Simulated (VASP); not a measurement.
# Fe (Im-3m) in VASP: notebook

Fe is run at these levels: r2SCAN; tasks: single point.

All numbers are computed with VASP 6.6.1; they aren't measurements. Logs are shortened: lines on timing, memory, paths and dates and some standing lists are left out, and cuts for length are marked.

## (1) The cell of the first run

It takes space group Im-3m (No. 229, cubic). The conventional cell has a = 2.730 Å, b = 2.730 Å, c = 2.730 Å, α = 90.00°, β = 90.00°, γ = 90.00°. Fe (site symmetry m-3m) has 14 Fe at 2.36 to 2.73 Å within 3.1 Å.

## (2) Single point, r2SCAN

File POSCAR:

```
Fe
1.0
   -1.3650158294      1.3650158294      1.3650158294
    1.3650158294     -1.3650158294      1.3650158294
    1.3650158294      1.3650158294     -1.3650158294
Fe
1
Direct
    0.0000000000      0.0000000000      0.0000000000
```

File INCAR.step1:

```
PREC     = Accurate       # precision mode
ENCUT    = 660            # plane-wave cutoff, eV
ISMEAR   = -1             # smearing method
SIGMA    = 0.1            # smearing width, eV
LREAL    = False          # projectors in reciprocal space
LASPH    = True           # aspherical terms in the spheres
NELM     = 120            # most SCF steps
NBANDS   = 10             # bands
GGA      = PE             # functional
ALGO     = Normal         # electronic algorithm
EDIFF    = 1E-5           # SCF threshold, eV
LWAVE    = True           # write WAVECAR
LCHARG   = False          # write CHGCAR
GGA_COMPAT= False
```

File INCAR.step2:

```
PREC     = Accurate       # precision mode
ENCUT    = 660            # plane-wave cutoff, eV
EDIFF    = 1E-6           # SCF threshold, eV
ISMEAR   = -1             # smearing method
SIGMA    = 0.1            # smearing width, eV
LREAL    = False          # projectors in reciprocal space
LASPH    = True           # aspherical terms in the spheres
NELM     = 120            # most SCF steps
ALGO     = Normal         # electronic algorithm
ISIF     = 2              # what is computed and relaxed
LWAVE    = False          # write WAVECAR
LCHARG   = False          # write CHGCAR
METAGGA  = R2SCAN         # meta-GGA
LMIXTAU  = True         
NBANDS   = 10             # bands
ISTART   = 1            
GGA_COMPAT= False
```

File KPOINTS:

```
Automatic mesh
0
Gamma
  6 6 6
```

Potentials or basis: VASP PAW PBE potentials, release 64 (Fe).

Started as:

```console
> cat potpaw_PBE.64/Fe/POTCAR > POTCAR
> cp INCAR.step1 INCAR
> mpirun -np 1 vasp_std > vasp.out
> cp INCAR.step2 INCAR
> mpirun -np 1 vasp_std > vasp.out
```

OUTCAR:

```text
PREC = Accurate
   ENCUT = 660
   EDIFF = 1E-6
   ISMEAR = -1
   LREAL = False
   LASPH = True
   NELM = 120
   ISIF = 2
   METAGGA = R2SCAN
   ISTART = 1

 ion  position               nearest neighbor table
   1  0.000  0.000  0.000-

  LATTYP: Found a body centered cubic cell.
 ALAT       =     2.7300316588

  Lattice vectors:

 A1 = (  -1.3650158294,   1.3650158294,   1.3650158294)
 A2 = (   1.3650158294,  -1.3650158294,   1.3650158294)
 A3 = (   1.3650158294,   1.3650158294,  -1.3650158294)

Analysis of symmetry for initial positions (statically):
=====================================================================
 Subroutine PRICEL returns:
 Original cell was already a primitive cell.

 Routine SETGRP: Setting up the symmetry group for a
 body centered cubic supercell.

 Subroutine GETGRP returns: Found 48 space group operations
 (whereof 48 operations were pure point group operations)
 out of a pool of 48 trial point group operations.

The static configuration has the point symmetry O_h .

Analysis of symmetry for dynamics (positions and initial velocities):
=====================================================================
 Subroutine PRICEL returns:
 Original cell was already a primitive cell.

 Routine SETGRP: Setting up the symmetry group for a
 body centered cubic supercell.

 Subroutine GETGRP returns: Found 48 space group operations
 (whereof 48 operations were pure point group operations)
 out of a pool of 48 trial point group operations.

The dynamic configuration has the point symmetry O_h .

 Subroutine INISYM returns: Found 48 space group operations
 (whereof 48 operations are pure point group operations),
 and found     1 'primitive' translations

----------------------------------------------------------------------------------------

                                     Primitive cell

  volume of cell :      10.1736

  direct lattice vectors                    reciprocal lattice vectors
    -1.365015829  1.365015829  1.365015829     0.000000000  0.366296118  0.366296118
     1.365015829 -1.365015829  1.365015829     0.366296118  0.000000000  0.366296118
     1.365015829  1.365015829 -1.365015829     0.366296118  0.366296118  0.000000000

  length of vectors
[... 71 lines left out ...]
   EDIFF  = 0.1E-05   stopping-criterion for ELM
   LREAL  =      F    real-space projection
   EDIFFG = 0.1E-04   stopping-criterion for IOM
   NSW    =      0    number of steps for IOM
   IBRION =     -1    ionic relax: 0-MD 1-quasi-New 2-CG
   NFREE  =      0    steps in history (QN), initial steepest desc. (CG)
   ISIF   =      2    stress and relaxation
   ISYM   =      2    0-nonsym 1-usesym 2-fastsym
   POTIM  = 0.5000    time-step for ionic-motion
   TEBEG  =    0.0;   TEEND  =   0.0 temperature during run
   PSTRESS=    0.0 pullay stress
   NELECT =       8.0000    total number of electrons
   NUPDOWN=      -1.0000    fix difference up-down
   EMIN   =  10.00;   EMAX   =-10.00  energy-range for DOS
   EFERMI =   0.00;   METHOD = LEGACY
   ISMEAR =    -1;   SIGMA  =   0.10  broadening in eV -4-tet -1-fermi 0-gaus
   EFERMI_NEDOS =   21; number of points for ismear=-14 and -15
   IALGO  =     38    algorithm
   IMIX   =      4    mixing-type and parameters
     AMIX     =   0.40;   BMIX     =  1.00
     AMIX_MAG =   1.60;   BMIX_MAG =  1.00
  volume/ion in A,a.u.               =      10.17        68.65
  Fermi-wavevector in a.u.,A,eV,Ry     =   1.511056  2.855481 31.066038  2.283289
  Thomas-Fermi vector in A             =   2.621164
   LORBIT       =      0    0 simple, 1 ext, 2 COOP (PROOUT), +10 PAW based schemes
   METAGGA = R2SCAN    functional components
   LHFCALC =     F    Hartree Fock is set to
   AEXX    =    0.0000 exact exchange contribution
   IVDW    =     0    specifies the selected vdW correction
   LEPSILON=     F    determine dielectric tensor
   LRPA    =     F    only Hartree local field effects (RPA)
 non-spin polarized calculation
  energy-cutoff  :      660.00
  volume of cell :       10.17
 maximum number of plane-waves:       402
   NGX =  9   NGY =  9   NGZ =  9

 number of electron       7.9999999 magnetization

 Free energy of the ion-electron system (eV)
  ---------------------------------------------------
  ext. energy  EPLUGINS =         0.00000000
  ---------------------------------------------------
  free energy    TOTEN  =       -13.27976027 eV

  energy without entropy =      -13.17563544  energy(sigma->0) =      -13.22769786

 E-fermi :   7.0577     XC(G=0): -15.0225

 val. band max:        7.0188412211   @ k =   0.0000   0.0000   0.0000
 cond. band min:       7.0580317623   @ k =   0.1667   0.0000   0.0000
 fundamental gap:      0.0391905412
 Fermi energy:         7.0576685225

 k-point     1 :       0.0000    0.0000    0.0000
  band No.  band energies     occupation
      1      -2.6204      2.00000
      2       5.0260      2.00000
      3       5.0260      2.00000
      4       5.0260      2.00000
      5       7.0188      1.19174
      6       7.0188      1.19173
      7      34.1348      0.00000
      8      34.1348      0.00000
      9      34.1348      0.00000
     10      40.2318      0.00000
[... 183 lines left out ...]
 k-point    16 :       0.5000    0.5000    0.5000
  band No.  band energies     occupation
      1       1.9323      2.00000
      2       1.9323      2.00000
      3       8.0648      0.00008
      4       8.0648      0.00008
      5       8.0648      0.00008
      6      18.2946      0.00000
      7      18.2946      0.00000
      8      18.2946      0.00000
      9      24.5953      0.00000
     10      24.5953      0.00000

------------------------ aborting loop because EDIFF is reached ----------------------------------------

  FORCE on cell =-STRESS in cart. coord.  units (eV):
  Direction    XX          YY          ZZ          XY          YZ          ZX
  --------------------------------------------------------------------------------------
  -------------------------------------------------------------------------------------
  Total        0.1349769      0.1349769      0.1349769      0.0000000      0.0000000      0.0000000
  in kB       21.2567484     21.2567484     21.2567484      0.0000000      0.0000000      0.0000000
  external PRESSURE =      21.2567484 kB  Pullay stress =       0.0000000 kB

 VOLUME and BASIS-vectors are now :
 -----------------------------------------------------------------------------
  energy-cutoff  :      660.00
  volume of cell :       10.17
      direct lattice vectors                 reciprocal lattice vectors
    -1.365015829  1.365015829  1.365015829     0.000000000  0.366296118  0.366296118
     1.365015829 -1.365015829  1.365015829     0.366296118  0.000000000  0.366296118
     1.365015829  1.365015829 -1.365015829     0.366296118  0.366296118  0.000000000

 POSITION                                       TOTAL-FORCE (eV/Angst)
 -----------------------------------------------------------------------------------
      0.00000      0.00000      0.00000        -0.000000     -0.000000      0.000000
 -----------------------------------------------------------------------------------
    total drift:                                0.000000      0.000000      0.000000

  FREE ENERGIE OF THE ION-ELECTRON SYSTEM (eV)
  ---------------------------------------------------
  free  energy   TOTEN  =       -13.2797602721 eV

  energy  without entropy=      -13.1756354420  energy(sigma->0) =      -13.22769786
```

OUTCAR.step1:

```text
PREC = Accurate
   ENCUT = 660
   ISMEAR = -1
   LREAL = False
   LASPH = True
   NELM = 120
[... 411 lines left out ...]
 POSITION                                       TOTAL-FORCE (eV/Angst)
 -----------------------------------------------------------------------------------
      0.00000      0.00000      0.00000         0.000000      0.000000      0.000000
 -----------------------------------------------------------------------------------
    total drift:                                0.000000     -0.000000      0.000000

  FREE ENERGIE OF THE ION-ELECTRON SYSTEM (eV)
  ---------------------------------------------------
  free  energy   TOTEN  =        -7.7513974380 eV

  energy  without entropy=       -7.6436776775  energy(sigma->0) =       -7.69753756
```

Wall time 8.9 s (1 thread of Intel Xeon Platinum 8559C (Emerald Rapids), shared host); peak memory 0.12 GiB.

Results:

```yaml
Free_energy: -13.2798 eV
Pressure: 2.1 GPa
Band_gap_on_the_k_mesh: zero (band 4 reaches 8.06 eV, above the bottom of band 5 at 5.76 eV)
```

Levels at points of the mesh, in eV from the Fermi level:
| k point | band 1 | band 2 | band 3 | band 4 | band 5 | band 6 | band 7 | band 8 |
| --- | --- | --- | --- | --- | --- | --- | --- | --- |
| (0.00, 0.00, 0.00) | -9.68 | -2.03 | -2.03 | -2.03 | -0.04 | -0.04 | 27.08 | 27.08 |
| (0.50, 0.00, 0.00) | -5.41 | -3.45 | -0.09 | 0.24 | 0.28 | 1.35 | 9.12 | 20.07 |
| (0.50, 0.50, 0.50) | -5.13 | -5.13 | 1.01 | 1.01 | 1.01 | 11.24 | 11.24 | 11.24 |

Caveat: the k points lie up to 0.54 Å⁻¹ apart; the PAW data sets were made with another functional, which shifts forces and pressure a little; the run has no spin polarisation. Spin polarisation is off, so any magnetic state and its effect on volume and gap are missing.

## (3) Single point, r2SCAN

POSCAR is that of step 2.

File INCAR.step1:

```
  PREC = Accurate
  ENCUT = 660
  ISMEAR = -1
  SIGMA = 0.1
  LREAL = F
  LASPH = T
  NELM = 120
  NBANDS = 10
  GGA = PE
  ALGO = Normal
  EDIFF = 1E-5
  LWAVE = T
  LCHARG = F
  GGA_COMPAT = F
```

File INCAR.step2:

```
  PREC = Accurate
  ENCUT = 660
  EDIFF = 1E-6
  ISMEAR = -1
  SIGMA = 0.1
  LREAL = F
  LASPH = T
  NELM = 120
  ALGO = Normal
  ISIF = 2
  LWAVE = F
  LCHARG = F
  METAGGA = R2SCAN
  LMIXTAU = T
  NBANDS = 10
  ISTART = 1
  GGA_COMPAT = F
```

File KPOINTS:

```
Automatic mesh
0
Gamma
  8 8 8
```

Potentials or basis: VASP PAW PBE potentials, release 64 (Fe).

Started as:

```console
> cat potpaw_PBE.64/Fe/POTCAR > POTCAR
> cp INCAR.step1 INCAR
> mpirun -np 1 vasp_std > vasp.out
> cp INCAR.step2 INCAR
> mpirun -np 1 vasp_std > vasp.out
```

OUTCAR:

```text
PREC = Accurate
   ENCUT = 660
   EDIFF = 1E-6
   ISMEAR = -1
   LREAL = F
   LASPH = T
   NELM = 120
   ISIF = 2
   METAGGA = R2SCAN
   ISTART = 1

 ion  position               nearest neighbor table
   1  0.000  0.000  0.000-

  LATTYP: Found a body centered cubic cell.
 ALAT       =     2.7300316588

  Lattice vectors:

 A1 = (  -1.3650158294,   1.3650158294,   1.3650158294)
 A2 = (   1.3650158294,  -1.3650158294,   1.3650158294)
 A3 = (   1.3650158294,   1.3650158294,  -1.3650158294)

Analysis of symmetry for initial positions (statically):
=====================================================================
 Subroutine PRICEL returns:
 Original cell was already a primitive cell.

 Routine SETGRP: Setting up the symmetry group for a
 body centered cubic supercell.

 Subroutine GETGRP returns: Found 48 space group operations
 (whereof 48 operations were pure point group operations)
 out of a pool of 48 trial point group operations.

The static configuration has the point symmetry O_h .

[... 160 lines left out ...]
 cond. band min:       7.0321107948   @ k =   0.2500   0.1250   0.1250
 fundamental gap:      0.0252186849
 Fermi energy:         7.0116441406

 k-point     1 :       0.0000    0.0000    0.0000
  band No.  band energies     occupation
      1      -2.6264      2.00000
      2       4.9866      2.00000
      3       4.9866      2.00000
      4       4.9866      2.00000
      5       6.9784      1.16449
      6       6.9784      1.16449
      7      34.1434      0.00000
      8      34.1434      0.00000
      9      34.1434      0.00000
     10      40.2277      0.00000
[... 287 lines left out ...]
 k-point    24 :      -0.3750    0.3750    0.2500
  band No.  band energies     occupation
      1       2.6210      2.00000
      2       3.4498      2.00000
      3       5.5015      2.00000
      4       6.0965      1.99979
      5       7.5430      0.00980
      6      10.3525      0.00000
      7      20.6554      0.00000
      8      23.8919      0.00000
      9      26.4856      0.00000
     10      30.5345      0.00000

 [... further k-points ...]

------------------------ aborting loop because EDIFF is reached ----------------------------------------

  FORCE on cell =-STRESS in cart. coord.  units (eV):
  Direction    XX          YY          ZZ          XY          YZ          ZX
  --------------------------------------------------------------------------------------
  -------------------------------------------------------------------------------------
  Total        0.0213743      0.0213743      0.0213743      0.0000000     -0.0000000      0.0000000
  in kB        3.3661252      3.3661252      3.3661252      0.0000000     -0.0000000      0.0000000
  external PRESSURE =       3.3661252 kB  Pullay stress =       0.0000000 kB

 VOLUME and BASIS-vectors are now :
 -----------------------------------------------------------------------------
  energy-cutoff  :      660.00
  volume of cell :       10.17
      direct lattice vectors                 reciprocal lattice vectors
    -1.365015829  1.365015829  1.365015829     0.000000000  0.366296118  0.366296118
     1.365015829 -1.365015829  1.365015829     0.366296118  0.000000000  0.366296118
     1.365015829  1.365015829 -1.365015829     0.366296118  0.366296118  0.000000000

 POSITION                                       TOTAL-FORCE (eV/Angst)
 -----------------------------------------------------------------------------------
      0.00000      0.00000      0.00000         0.000000     -0.000000     -0.000000
 -----------------------------------------------------------------------------------
    total drift:                               -0.000000     -0.000000      0.000000

  FREE ENERGIE OF THE ION-ELECTRON SYSTEM (eV)
  ---------------------------------------------------
  free  energy   TOTEN  =       -13.3539852438 eV

  energy  without entropy=      -13.2602418995  energy(sigma->0) =      -13.30711357
```

OUTCAR.step1:

```text
PREC = Accurate
   ENCUT = 660
   ISMEAR = -1
   LREAL = F
   LASPH = T
   NELM = 120
[... 525 lines left out ...]

 POSITION                                       TOTAL-FORCE (eV/Angst)
 -----------------------------------------------------------------------------------
      0.00000      0.00000      0.00000         0.000000     -0.000000      0.000000
 -----------------------------------------------------------------------------------
    total drift:                                0.000000     -0.000000      0.000000

  FREE ENERGIE OF THE ION-ELECTRON SYSTEM (eV)
  ---------------------------------------------------
  free  energy   TOTEN  =        -7.8210001208 eV

  energy  without entropy=       -7.7230433901  energy(sigma->0) =       -7.77202176
```

OSZICAR.step1:

```text
N       E                     dE             d eps       ncg     rms          rms(c)
DAV:   1     0.208836137013E+02    0.20884E+02   -0.50718E+03   604   0.129E+03
DAV:   2    -0.871584889710E+01   -0.29599E+02   -0.28205E+02   592   0.149E+02
DAV:   3    -0.923970381640E+01   -0.52385E+00   -0.51793E+00   638   0.254E+01
DAV:   4    -0.924176334648E+01   -0.20595E-02   -0.20591E-02   630   0.141E+00
DAV:   5    -0.924177837093E+01   -0.15024E-04   -0.15023E-04   622   0.115E-01    0.123E+01
DAV:   6    -0.791960093754E+01    0.13222E+01   -0.10529E+01   626   0.518E+01    0.181E+00
DAV:   7    -0.783889458596E+01    0.80706E-01   -0.45368E-01   642   0.107E+01    0.100E+00
DAV:   8    -0.782376453688E+01    0.15130E-01   -0.81948E-03   840   0.776E-01    0.350E-01
DAV:   9    -0.782100076163E+01    0.27638E-02   -0.16829E-03   704   0.304E-01    0.623E-02
DAV:  10    -0.782100012083E+01    0.64080E-06   -0.58997E-06   428   0.323E-02
   1 F= -.78210001E+01 E0= -.77720218E+01  d E =-.979567E-01
```

It took 12 s on 1 thread of Intel Xeon Platinum 8559C (Emerald Rapids), shared host; peak memory 0.13 GiB.

Results:

```
Free energy            : -13.3540 eV
Pressure               : 0.3 GPa
Band gap on the k mesh : zero (band 4 reaches 8.02 eV, above the bottom of band 5 at 6.21 eV)
```

Caveat: the k points lie up to 0.41 Å⁻¹ apart; the PAW data sets were made with another functional, which shifts forces and pressure a little; the run has no spin polarisation.
